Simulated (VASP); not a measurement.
## LaC: single point with PBEsol

LaC:

```xyz
2
Lattice="3.2134 0.0000 0.0000 0.0000 3.2134 0.0000 0.0000 0.0000 3.2134" Properties=species:S:1:pos:R:3 pbc="T T T"
La    0.0000    0.0000    0.0000
C     1.6067    1.6067    1.6067
```

```json
{"Program": "VASP 6.6.1", "Task": "single point", "Functional": "PBEsol", "Potentials or basis": "VASP PAW PBE potentials, release 64 (La, C)", "Cutoff": "600 eV", "k mesh": "10 × 10 × 10", "Occupations": "gaussian, width 0.05 eV", "Spin": "no spin polarisation", "Dipole correction": "no", "Further INCAR settings": "ALGO = Normal; EDIFF = 1e-06; NBANDS = 14"}
```

```yaml
Pressure: 1.8 GPa
Band_gap_on_the_k_mesh: zero (an odd number of electrons rules out a gap without spin polarisation)
```

Levels at points of the mesh, in eV from the Fermi level:
```csv
k point,band 5,band 6,band 7,band 8,band 9,band 10,band 11,band 12
"(0.00, 0.00, 0.00)",-9.68,-0.80,-0.80,0.88,0.88,0.88,3.21,3.21
"(0.50, 0.00, 0.00)",-7.28,-3.38,-0.56,-0.56,0.37,2.35,3.05,3.35
"(0.50, 0.50, 0.00)",-9.25,-0.64,-0.64,0.50,1.26,3.29,3.29,3.81
"(0.50, 0.50, 0.50)",-7.73,-4.21,-4.21,-4.21,3.37,3.37,3.37,3.86
```

Wall time 30 s on 1 thread of Intel Xeon 8481C, with other jobs on the host, peak memory 0.2 GiB.

Caveat: the PAW data sets were made with another functional, which shifts forces and pressure a little; spin-orbit coupling is left out, which moves the levels of the heavy elements; an odd number of electrons without spin polarisation forces a metal; a magnetic or distorted state may lie lower.
